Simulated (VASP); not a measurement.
**RbOs3: single point with PBE**

RbOs3:

```
Rb Os
1.0
    -2.23398    2.23398    3.41720
     2.23398   -2.23398    3.41720
     2.23398    2.23398   -3.41720
Rb Os
1 3
Cartesian
  0.0000 0.0000 0.0000
  0.0000 0.0000 3.4172
  2.2340 0.0000 1.7086
  0.0000 2.2340 1.7086
```

```
Program             : VASP 6.6.1
Task                : single point
Functional          : PBE
Potentials or basis : VASP PAW PBE potentials, release 64 (Rb_sv, Os)
Cutoff              : 520 eV
k mesh              : 14 × 14 × 14
Occupations         : gaussian, width 0.1 eV
Spin                : no spin polarisation
```

The pressure is 0.7 GPa and the band gap on the k mesh is zero (an odd number of electrons rules out a gap without spin polarisation).

Levels at points of the mesh, in eV from the Fermi level:
```
           k point  band 14  band 15  band 16  band 17  band 18  band 19  band 20  band 21
(0.00, 0.00, 0.00)    -0.61    -0.61    -0.39    -0.11     0.31     0.36     0.91     4.91
(0.50, 0.00, 0.00)    -2.25    -2.02    -1.81    -0.10     0.08     0.92     1.32     2.09
(0.50, 0.50, 0.00)    -1.59    -0.66    -0.59     0.01     0.53     0.58     1.29     1.88
(0.50, 0.50, 0.50)    -1.36    -0.32     0.32     0.53     0.53     0.67     0.87     1.38
```

Wall time 5.6 min on 1 thread of Intel(R) Xeon(R) Platinum 8488C (Sapphire Rapids), with other jobs on the host, peak memory 0.48 GiB.

Caveat: spin-orbit coupling is left out, which moves the levels of the heavy elements.
